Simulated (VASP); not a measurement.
Here is a VASP 6.6.1 calculation.

INCAR

```
SYSTEM = MnS
PREC     = Accurate       ! precision mode
ENCUT    = 520            ! plane-wave cutoff, eV
EDIFF    = 1E-7           ! SCF threshold, eV
ISMEAR   = 0              ! smearing method
SIGMA    = 0.2            ! smearing width, eV
LREAL    = .False.        ! projectors in reciprocal space
LASPH    = .True.         ! aspherical terms in the spheres
NELM     = 100            ! most SCF steps
ALGO     = Normal         ! electronic algorithm
ISIF     = 2              ! what is computed and relaxed
LWAVE    = .False.        ! write WAVECAR
LCHARG   = .True.         ! write CHGCAR
GGA      = CA             ! functional
LELF     = .True.         ! ELF
LVHAR    = .True.       
NBANDS   = 16             ! bands
```

File KPOINTS:

```
Automatic mesh
0
Gamma
  16 16 16
  0 0 0
```

POSCAR

```
MnS
1.0
    0.0000000000      2.3405416383      2.3405416383
    2.3405416383      0.0000000000      2.3405416383
    2.3405416383      2.3405416383      0.0000000000
Mn S
1 1
Direct
    0.0000000000      0.0000000000      0.0000000000
    0.7500000000      0.7500000000      0.7500000000
```

Potentials or basis: VASP PAW LDA potentials, release 64 (Mn_pv, S).

Command:

```bash
$ cat potpaw_LDA.64/Mn_pv/POTCAR potpaw_LDA.64/S/POTCAR > POTCAR
$ mpirun -np 1 vasp_std > vasp.out
```

(1) Predict the pressure.

Answers

(1) 25.3 GPa.

Caveat: the run has no spin polarisation.

The LDA single point behind this (2 atoms in its input) took 57 s (wall time) on one MPI rank of Intel Xeon Platinum 8488C (Sapphire Rapids). The host was shared with other jobs, which can slow a run.
